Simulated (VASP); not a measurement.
# Cu2SnO (P4/mmm) in VASP: notebook

Cu2SnO is run at these levels: PBE; tasks: single point.

Everything below comes from runs of VASP 6.6.1. Logs are shortened: lines on timing, memory, paths and dates and some standing lists are left out, and cuts for length are marked.

**1. The cell of the first run**

The structure is tetragonal, space group P4/mmm (No. 123). The conventional cell has a = 4.101 Å, b = 4.101 Å, c = 3.535 Å, α = 90.00°, β = 90.00°, γ = 90.00°. Cu (site symmetry mmm) has 2 Sn at 2.05 Å and 4 O at 2.71 Å and 4 Cu at 2.90 Å within 2.9 Å. Sn (site symmetry 4/mmm) has 4 Cu at 2.05 Å within 2.7 Å. O (site symmetry 4/mmm) has 8 Cu at 2.71 Å and 8 Sn at 3.40 Å and 2 O at 3.54 Å within 3.6 Å.

The cell was generated, and may not be a known phase.

**2. Single point, PBE, collinear spin**

File INCAR:

```
PREC = Accurate ; ENCUT = 600
EDIFF = 1E-6 ; ISMEAR = 0
SIGMA = 0.1 ; LREAL = False
LASPH = True ; NELM = 200
ALGO = Normal ; ISIF = 2
LWAVE = False ; LCHARG = False
ISPIN = 2 ; MAGMOM = 1 -1 0 0
LORBIT = 11 ; LMAXMIX = 4
GGA = PE ; NBANDS = 33
GGA_COMPAT = False
```

File KPOINTS:

```
regular mesh
0
Gamma
  4 4 6
```

File POSCAR:

```
Cu2SnO
1.0
    4.1008021900      0.0000000000      0.0000000000
    0.0000000000      4.1008021900      0.0000000000
    0.0000000000      0.0000000000      3.5353859100
Cu Sn O
2 1 1
Direct
    0.5000000000      0.0000000000      0.0000000000
    0.0000000000      0.5000000000      0.0000000000
    0.0000000000      0.0000000000      0.0000000000
    0.5000000000      0.5000000000      0.5000000000
```

Potentials or basis: VASP PAW PBE potentials, release 64 (Cu, Sn_d, O).

The run is started by

```bash
$ cat potpaw_PBE.64/Cu/POTCAR potpaw_PBE.64/Sn_d/POTCAR potpaw_PBE.64/O/POTCAR > POTCAR
$ mpirun -np 1 vasp_std > vasp.out
```

OUTCAR:

```text
PREC = Accurate
   ENCUT = 600
   EDIFF = 1E-6
   ISMEAR = 0
   LREAL = False
   LASPH = True
   NELM = 200
   ISIF = 2
   ISPIN = 2
   LORBIT = 11
   GGA = PE

 ion  position               nearest neighbor table
   1  0.500  0.000  0.000-   3 2.05   3 2.05
   2  0.000  0.500  0.000-   3 2.05   3 2.05
   3  0.000  0.000  0.000-   1 2.05   2 2.05   2 2.05   1 2.05
   4  0.500  0.500  0.500-

  LATTYP: Found a simple tetragonal cell.
 ALAT       =     4.1008021900
 C/A-ratio  =     0.8621205672

  Lattice vectors:

 A1 = (   4.1008021900,   0.0000000000,   0.0000000000)
 A2 = (   0.0000000000,   4.1008021900,   0.0000000000)
 A3 = (   0.0000000000,   0.0000000000,   3.5353859100)

Analysis of symmetry for initial positions (statically):
=====================================================================
 Subroutine PRICEL returns:
 Original cell was already a primitive cell.

 Routine SETGRP: Setting up the symmetry group for a
 simple tetragonal supercell.

 Subroutine GETGRP returns: Found 16 space group operations
 (whereof 16 operations were pure point group operations)
 out of a pool of 16 trial point group operations.

The static configuration has the point symmetry D_4h.

Analysis of symmetry for dynamics (positions and initial velocities):
=====================================================================
 Subroutine PRICEL returns:
 Original cell was already a primitive cell.

 Routine SETGRP: Setting up the symmetry group for a
 simple tetragonal supercell.

 Subroutine GETGRP returns: Found 16 space group operations
 (whereof 16 operations were pure point group operations)
 out of a pool of 16 trial point group operations.

The dynamic configuration has the point symmetry D_4h.

Analysis of structural, dynamic, and magnetic symmetry:
=====================================================================
 Subroutine PRICEL returns:
 Original cell was already a primitive cell.

 Routine SETGRP: Setting up the symmetry group for a
 simple tetragonal supercell.

 Subroutine GETGRP returns: Found 16 space group operations
 (whereof 16 operations were pure point group operations)
 out of a pool of 16 trial point group operations.

The overall configuration has the point symmetry D_4h.

 Subroutine INISYM returns: Found 16 space group operations
 (whereof 16 operations are pure point group operations),
 and found     1 'primitive' translations

----------------------------------------------------------------------------------------

                                     Primitive cell

  volume of cell :      59.4531

  direct lattice vectors                    reciprocal lattice vectors
     4.100802190  0.000000000  0.000000000     0.243854727  0.000000000  0.000000000
     0.000000000  4.100802190  0.000000000     0.000000000  0.243854727  0.000000000
     0.000000000  0.000000000  3.535385910     0.000000000  0.000000000  0.282854553

  length of vectors
     4.100802190  4.100802190  3.535385910     0.243854727  0.243854727  0.282854553

  position of ions in fractional coordinates (direct lattice)
     0.500000000  0.000000000  0.000000000
     0.000000000  0.500000000  0.000000000
     0.000000000  0.000000000  0.000000000
     0.500000000  0.500000000  0.500000000

  ion indices of the primitive-cell ions
   primitive index   ion index
                 1           1
                 2           2
                 3           3
                 4           4

----------------------------------------------------------------------------------------

 KPOINTS: regular mesh

Automatic generation of k-mesh.
 Grid dimensions read from file:
 generate k-points for:    4    4    6

 Generating k-lattice:

  Cartesian coordinates                     Fractional coordinates (reciprocal lattice)
     0.060963682  0.000000000  0.000000000     0.250000000  0.000000000  0.000000000
     0.000000000  0.060963682  0.000000000     0.000000000  0.250000000  0.000000000
     0.000000000  0.000000000  0.047142425     0.000000000  0.000000000  0.166666667

  Length of vectors
     0.060963682  0.060963682  0.047142425

  Shift w.r.t. Gamma in fractional coordinates (k-lattice)
     0.000000000  0.000000000  0.000000000

 Subroutine IBZKPT returns following result:
 ===========================================

 Found     24 irreducible k-points:

 Following reciprocal coordinates:
            Coordinates               Weight
  0.000000  0.000000  0.000000      1.000000
  0.250000  0.000000  0.000000      4.000000
  0.500000  0.000000  0.000000      2.000000
  0.250000  0.250000  0.000000      4.000000
  0.500000  0.250000  0.000000      4.000000
  0.500000  0.500000  0.000000      1.000000
[... 16 lines left out ...]
  0.500000  0.250000  0.500000      4.000000
  0.500000  0.500000  0.500000      1.000000
   k-points           NKPTS =     24   k-points in BZ     NKDIM =     24   number of bands    NBANDS=     33
   number of dos      NEDOS =    301   number of ions     NIONS =      4
   total plane-waves  NPLWV =  36288
   dimension x,y,z NGX =    36 NGY =   36 NGZ =   28
   dimension x,y,z NGXF=    72 NGYF=   72 NGZF=   56
   ions per type =               2   1   1
   NGX,Y,Z   is equivalent  to a cutoff of  14.59, 14.59, 13.17 a.u.
   NGXF,Y,Z  is equivalent  to a cutoff of  29.19, 29.19, 26.33 a.u.
 SYSTEM =  unknown system
   PREC   = accura    normal or accurate (medium, high low for compatibility)
   ISTART =      0    job   : 0-new  1-cont  2-samecut
   ICHARG =      2    charge: 1-file 2-atom 10-const
   ISPIN  =      2    spin polarized calculation?
   LNONCOLLINEAR =      F non collinear calculations
   LSORBIT =      F    spin-orbit coupling
   LASPH  =      T    aspherical Exc in radial PAW
   ENCUT  =  600.0 eV  44.10 Ry    6.64 a.u.   8.19  8.19  7.06*2*pi/ulx,y,z
   NELM   =    200;   NELMIN=  2; NELMDL= -5     # of ELM steps
   EDIFF  = 0.1E-05   stopping-criterion for ELM
   LREAL  =      F    real-space projection
   EDIFFG = 0.1E-04   stopping-criterion for IOM
   NSW    =      0    number of steps for IOM
   IBRION =     -1    ionic relax: 0-MD 1-quasi-New 2-CG
   NFREE  =      0    steps in history (QN), initial steepest desc. (CG)
   ISIF   =      2    stress and relaxation
   ISYM   =      2    0-nonsym 1-usesym 2-fastsym
   POTIM  = 0.5000    time-step for ionic-motion
   TEBEG  =    0.0;   TEEND  =   0.0 temperature during run
   PSTRESS=    0.0 pullay stress
   NELECT =      42.0000    total number of electrons
   NUPDOWN=      -1.0000    fix difference up-down
   EMIN   =  10.00;   EMAX   =-10.00  energy-range for DOS
   EFERMI =   0.00;   METHOD = LEGACY
   ISMEAR =     0;   SIGMA  =   0.10  broadening in eV -4-tet -1-fermi 0-gaus
   EFERMI_NEDOS =   21; number of points for ismear=-14 and -15
   IALGO  =     38    algorithm
   IMIX   =      4    mixing-type and parameters
     AMIX     =   0.40;   BMIX     =  1.00
     AMIX_MAG =   1.60;   BMIX_MAG =  1.00
  volume/ion in A,a.u.               =      14.86       100.30
  Fermi-wavevector in a.u.,A,eV,Ry     =   1.458030  2.755277 28.923962  2.125851
  Thomas-Fermi vector in A             =   2.574762
   LORBIT       =     11    0 simple, 1 ext, 2 COOP (PROOUT), +10 PAW based schemes
   GGA     = PE    functional components
   LHFCALC =     F    Hartree Fock is set to
   AEXX    =    0.0000 exact exchange contribution
   IVDW    =     0    specifies the selected vdW correction
   LEPSILON=     F    determine dielectric tensor
   LRPA    =     F    only Hartree local field effects (RPA)
 spin polarized calculation
 Gauss-broadening in eV      SIGMA  =   0.10
  energy-cutoff  :      600.00
  volume of cell :       59.45
 maximum number of plane-waves:      2006
 NGX is ok and might be reduce to    36
   NGX = 17   NGY = 17   NGZ = 15

 number of electron      42.0000001 magnetization      -0.0000000

 number of electron      42.0000001 magnetization       0.0000000

 Free energy of the ion-electron system (eV)
  ---------------------------------------------------
  ext. energy  EPLUGINS =         0.00000000
  ---------------------------------------------------
  free energy    TOTEN  =        -8.02535831 eV

  energy without entropy =       -8.00642946  energy(sigma->0) =       -8.01589388

 E-fermi :   6.5546     XC(G=0): -11.1645

 val. band max:        6.5521203409   @ k =   0.0000   0.0000   0.3333
 cond. band min:       6.5632755073   @ k =   0.5000   0.2500   0.5000
 fundamental gap:      0.0111551663
 Fermi energy:         6.5545902478

 spin component 1

 k-point     1 :       0.0000    0.0000    0.0000
  band No.  band energies     occupation
      1     -16.2073      1.00000
      2     -15.7602      1.00000
      3     -15.6839      1.00000
      4     -15.5410      1.00000
      5     -15.5410      1.00000
      6     -10.0914      1.00000
[... 25 lines left out ...]
     32      20.8323      0.00000
     33      21.1093      0.00000
[... 796 lines left out ...]
      2     -15.6246      1.00000
      3     -15.5589      1.00000
      4     -15.5414      1.00000
      5     -15.5414      1.00000
      6      -9.8251      1.00000
[... 25 lines left out ...]
     32      24.0761      0.00000
     33      24.0782      0.00000
 Fermi energy:         6.5545902478

 spin component 2

 k-point     1 :       0.0000    0.0000    0.0000
  band No.  band energies     occupation
      1     -16.2073      1.00000
      2     -15.7602      1.00000
      3     -15.6839      1.00000
      4     -15.5410      1.00000
      5     -15.5410      1.00000
      6     -10.0914      1.00000
[... 25 lines left out ...]
     32      20.8323      0.00000
     33      21.1094      0.00000
[... 797 lines left out ...]
      3     -15.5589      1.00000
      4     -15.5414      1.00000
      5     -15.5414      1.00000
      6      -9.8251      1.00000
[... 25 lines left out ...]
     32      24.0761      0.00000
     33      24.0782      0.00000

------------------------ aborting loop because EDIFF is reached ----------------------------------------

  FORCE on cell =-STRESS in cart. coord.  units (eV):
  Direction    XX          YY          ZZ          XY          YZ          ZX
  --------------------------------------------------------------------------------------
  -------------------------------------------------------------------------------------
  Total       30.1950907     30.1950907     -2.4723818      0.0000000      0.0000000      0.0000000
  in kB      813.7152449    813.7152449    -66.6272133      0.0000000      0.0000000      0.0000000
  external PRESSURE =     520.2677588 kB  Pullay stress =       0.0000000 kB

 VOLUME and BASIS-vectors are now :
 -----------------------------------------------------------------------------
  energy-cutoff  :      600.00
  volume of cell :       59.45
      direct lattice vectors                 reciprocal lattice vectors
     4.100802190  0.000000000  0.000000000     0.243854727  0.000000000  0.000000000
     0.000000000  4.100802190  0.000000000     0.000000000  0.243854727  0.000000000
     0.000000000  0.000000000  3.535385910     0.000000000  0.000000000  0.282854553

 POSITION                                       TOTAL-FORCE (eV/Angst)
 -----------------------------------------------------------------------------------
      2.05040      0.00000      0.00000         0.000000      0.000000      0.000000
      0.00000      2.05040      0.00000         0.000000      0.000000      0.000000
      0.00000      0.00000      0.00000         0.000000      0.000000      0.000000
      2.05040      2.05040      1.76769         0.000000      0.000000      0.000000
 -----------------------------------------------------------------------------------
    total drift:                                0.000000      0.000000     -0.000000

  FREE ENERGIE OF THE ION-ELECTRON SYSTEM (eV)
  ---------------------------------------------------
  free  energy   TOTEN  =        -8.0253583063 eV

  energy  without entropy=       -8.0064294626  energy(sigma->0) =       -8.01589388

 total charge

# of ion       s       p       d       tot
------------------------------------------
    1        0.550   0.421   9.322  10.293
    2        0.550   0.421   9.322  10.293
    3        1.362   1.623  10.179  13.164
    4        1.611   3.109   0.000   4.720
--------------------------------------------------
tot          4.073   5.574  28.822  38.470

 magnetization (x)

# of ion       s       p       d       tot
------------------------------------------
    1       -0.000  -0.000   0.000  -0.000
    2        0.000   0.000  -0.000   0.000
    3        0.000   0.000   0.000   0.000
    4        0.000   0.000   0.000   0.000
--------------------------------------------------
tot          0.000   0.000   0.000   0.000
```

It took 3.7 min on 1 thread of Oxide Virtual Turin-like, shared host; peak memory 0.24 GiB.

What came out:

- Free energy: -8.0254 eV
- Pressure: 52.0 GPa
- Band gap on the k mesh: zero (filled and empty bands overlap)
- Net moment: 0.00 μB per cell
- Valence electrons inside the program's atomic spheres: Cu 10.29; Sn 13.16; O 4.72

Stress tensor (GPa, compression positive):
```
81.37  0.00  0.00
 0.00 81.37  0.00
 0.00  0.00 -6.66
```

Caveat: the k points lie up to 0.38 Å⁻¹ apart, too coarse for converged energies and pressures of a metal; spin-orbit coupling is left out, which moves the levels of the heavy elements. With open d or f shells a metallic result of PBE can be an artefact of self-interaction; +U or a hybrid may open a gap.

**3. Single point, PBE**

This run uses another cell than the first one, of 16.74 Å³/atom.

File INCAR:

```
SYSTEM = Cu2SnO
PREC = Accurate
ENCUT = 600
EDIFF = 1E-6
ISMEAR = 0
SIGMA = 0.1
LREAL = .False.
LASPH = .True.
NELM = 120
ALGO = Normal
ISIF = 2
LWAVE = .False.
LCHARG = .False.
GGA = PE
NBANDS = 29
GGA_COMPAT = .False.
```

File KPOINTS:

```
Automatic mesh
0
Gamma
  10 10 16
  0 0 0
```

File POSCAR:

```
Cu2SnO
1.0
    4.9402994536      0.0000000000      0.0000000000
    0.0000000000      4.9402994536      0.0000000000
    0.0000000000      0.0000000000      2.7434102136
Cu Sn O
2 1 1
Direct
    0.5000000000      0.0000000000      0.0000000000
    0.0000000000      0.5000000000      0.0000000000
    0.0000000000      0.0000000000      0.0000000000
    0.5000000000      0.5000000000      0.5000000000
```

Potentials or basis: VASP PAW PBE potentials, release 64 (Cu, Sn_d, O).

The run is started by

```bash
$ cat potpaw_PBE.64/Cu/POTCAR potpaw_PBE.64/Sn_d/POTCAR potpaw_PBE.64/O/POTCAR > POTCAR
$ mpirun -np 1 vasp_std > vasp.out
```

Wall time 12 min (1 thread of Oxide Virtual Turin-like, shared host); peak memory 0.49 GiB.

Results (log left out):

- Free energy: -13.0586 eV
- Pressure: 0.1 GPa
- Band gap on the k mesh: zero (bands 21 and 22 overlap by 0.79 eV)

Stress tensor (GPa, compression positive):
```
0.15 0.00 0.00
0.00 0.15 0.00
0.00 0.00 0.00
```

Levels at points of the mesh, in eV from the Fermi level:
| k point | band 19 | band 20 | band 21 | band 22 | band 23 | band 24 |
| --- | --- | --- | --- | --- | --- | --- |
| (0.00, 0.00, 0.00) | -1.71 | -0.79 | -0.79 | -0.05 | 0.14 | 1.70 |
| (0.50, 0.00, 0.00) | -1.71 | -1.44 | -1.18 | 0.20 | 1.99 | 5.67 |
| (0.50, 0.50, 0.00) | -1.68 | 0.26 | 0.27 | 0.27 | 2.66 | 6.73 |
| (0.00, 0.00, 0.50) | -0.53 | -0.49 | -0.49 | 1.12 | 1.12 | 3.55 |
| (0.50, 0.00, 0.50) | -1.32 | -0.93 | -0.51 | 1.38 | 1.77 | 1.96 |
| (0.50, 0.50, 0.50) | -1.69 | -1.69 | -1.01 | 1.06 | 1.06 | 3.06 |

Caveat: spin-orbit coupling is left out, which moves the levels of the heavy elements. With open d or f shells a metallic result of PBE can be an artefact of self-interaction; +U or a hybrid may open a gap.

**4. Single point, PBE, collinear spin**

This run uses another cell than the first one, of 16.60 Å³/atom.

File INCAR:

```
PREC     = Accurate       # precision mode
ENCUT    = 600            # plane-wave cutoff, eV
EDIFF    = 1E-6           # SCF threshold, eV
ISMEAR   = 0              # smearing method
SIGMA    = 0.1            # smearing width, eV
LREAL    = False          # projectors in reciprocal space
LASPH    = True           # aspherical terms in the spheres
NELM     = 200            # most SCF steps
ALGO     = Normal         # electronic algorithm
ISIF     = 2              # what is computed and relaxed
LWAVE    = False          # write WAVECAR
LCHARG   = False          # write CHGCAR
ISPIN    = 2              # spin polarisation
MAGMOM   = 1 -1 0 0       # initial moments
LORBIT   = 11             # projections on sites
LMAXMIX  = 4              # l up to which the mixer works
GGA      = PE             # functional
NBANDS   = 33             # bands
GGA_COMPAT= False
```

File KPOINTS:

```
Automatic mesh
0
Gamma
  4 4 6
```

File POSCAR:

```
Cu2SnO
1.0
    4.9505508325      0.0000000000      0.0000000000
    0.0000000000      4.9505511020      0.0000000000
    0.0000000000      0.0000000000      2.7089509277
Cu Sn O
2 1 1
Direct
    0.5000000000      0.0000000000      0.0000000000
    0.0000000000      0.5000000000      0.0000000000
    0.0000000000      0.0000000000      0.0000000000
    0.5000000000      0.5000000000      0.5000000000
```

The run is started by

```bash
$ cat potpaw_PBE.64/Cu/POTCAR potpaw_PBE.64/Sn_d/POTCAR potpaw_PBE.64/O/POTCAR > POTCAR
$ mpirun -np 1 vasp_std > vasp.out
```

It took 3.8 min on 1 thread of Oxide Virtual Turin-like, shared host; peak memory 0.25 GiB.

The run converged. Its results:

```
Free energy                                           : -13.0892 eV
Pressure                                              : 0.2 GPa
Band gap on the k mesh                                : zero (filled and empty bands overlap)
Net moment                                            : 0.00 μB per cell
Valence electrons inside the program's atomic spheres : Cu 9.83; Sn 12.52; O 4.68
```

Stress tensor (GPa, compression positive):
```
 0.25  0.00  0.00
 0.00  0.25  0.00
 0.00  0.00 -0.03
```

Levels at points of the mesh, in eV from the Fermi level:
Spin up:
```csv
k point,band 19,band 20,band 21,band 22,band 23,band 24
"(0.00, 0.00, 0.00)",-1.73,-0.89,-0.89,-0.15,0.29,1.52
"(0.50, 0.00, 0.00)",-1.73,-1.51,-1.32,0.34,1.90,5.55
"(0.50, 0.50, 0.00)",-1.70,0.25,0.25,0.39,2.59,6.51
"(0.00, 0.00, 0.50)",-0.55,-0.47,-0.47,1.09,1.09,3.46
"(0.50, 0.00, 0.50)",-1.33,-0.98,-0.49,1.42,1.73,1.89
"(0.50, 0.50, 0.50)",-1.67,-1.67,-1.20,1.11,1.11,2.98
```
Spin down:
```
           k point  band 17  band 18  band 19  band 20  band 21  band 22  band 23  band 24  band 25  band 26
(0.00, 0.00, 0.00)    -2.09    -1.73    -1.73    -0.89    -0.89    -0.15     0.29     1.52     8.15     8.15
(0.50, 0.00, 0.00)    -1.77    -1.74    -1.73    -1.51    -1.32     0.34     1.90     5.55     6.17     7.70
(0.50, 0.50, 0.00)    -2.11    -1.83    -1.70     0.25     0.25     0.39     2.59     6.51     7.58     7.58
(0.00, 0.00, 0.50)    -1.60    -1.21    -0.55    -0.47    -0.47     1.09     1.09     3.46     4.57     5.23
(0.50, 0.00, 0.50)    -1.93    -1.34    -1.33    -0.98    -0.49     1.42     1.73     1.89     4.85     5.69
(0.50, 0.50, 0.50)    -1.73    -1.73    -1.67    -1.67    -1.20     1.11     1.11     2.98     2.98     7.12
```

Caveat: the k points lie up to 0.39 Å⁻¹ apart, too coarse for converged energies and pressures of a metal; spin-orbit coupling is left out, which moves the levels of the heavy elements. With open d or f shells a metallic result of PBE can be an artefact of self-interaction; +U or a hybrid may open a gap.

**5. The runs side by side**

```csv
spin,cell,k mesh,gap on the mesh (eV),pressure (GPa),moment (μB)
collinear,"a = 4.101, b = 4.101, c = 3.535 Å, 4 atoms",4 × 4 × 6,none,52.0,0.00
off,"a = 4.940, b = 4.940, c = 2.743 Å, 4 atoms",10 × 10 × 16,none,0.1,-
collinear,"a = 4.951, b = 4.951, c = 2.709 Å, 4 atoms",4 × 4 × 6,none,0.2,0.00
```

Alike in all rows: task single point; level PBE; potentials or basis VASP PAW PBE potentials, release 64 (Cu, Sn_d, O); cutoff (eV) 600; smearing gaussian 0.1 eV.

Caveats: some runs use coarse meshes; spin-orbit coupling is left out, which moves the levels of the heavy elements.

Absolute energies hang on the potentials; compare differences alone.

The gap in the log of VASP goes by the Fermi energy; the results here count the filled bands.